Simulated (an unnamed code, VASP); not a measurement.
# Two plane-wave programs on I

```
CELL_PARAMETERS angstrom
-1.61162 1.61162 4.63324
1.61162 -1.61162 4.63324
1.61162 1.61162 -4.63324
ATOMIC_POSITIONS crystal
I 0.00000 0.00000 0.00000
```

Alike in both runs: task single point; functional PBE; k mesh 18 × 18 × 18; occupations gaussian, width 0.1 eV; no spin polarisation.

```csv
,VASP,unnamed code
version,VASP 6.6.1,unnamed code
potentials or method,"VASP PAW PBE potentials, release 64 (I)","scalar-relativistic, plane waves, PAW"
plane-wave cutoff (eV),520,420
valence electrons in the cell,7,17
```

VASP gave:

```
gap on the k mesh at the Fermi level (eV)                     : none
pressure (GPa)                                                : 0.3
traceless stress, the component that is largest in VASP (GPa) : -0.27
```

Question: Which values does the unnamed code return?

Answer: gap on the k mesh at the Fermi level (eV): none; pressure (GPa): 0.3; traceless stress, the component that is largest in VASP (GPa): -0.29.

A gap of «none» marks a metal or a gap that the smearing closes. VASP's potentials hold 7 valence electrons a cell and the unnamed code's 17, so a difference there can come from the potentials and not from the codes.

Spin-orbit coupling is off throughout.

Cost of the runs:

|  | VASP | unnamed code |
| --- | --- | --- |
| wall time | not given | 8.8 s |
| run on | 1 core | 1 thread |
| processor | AMD EPYC 9R45 (Zen 5) | not recorded |
| launch command | `mpirun -np 1 vasp_std > vasp.out` | `dft run input.yaml --threads 1 --pin off --max-ram 1331MiB --backend cpu --events-out ev --progress --plain --runs-dir out` |

Each time is that of a single run on a host shared with other jobs, which can slow it. A run may also have computed things that aren't shown. The unnamed code was a development build. These times show the scale of the cost.
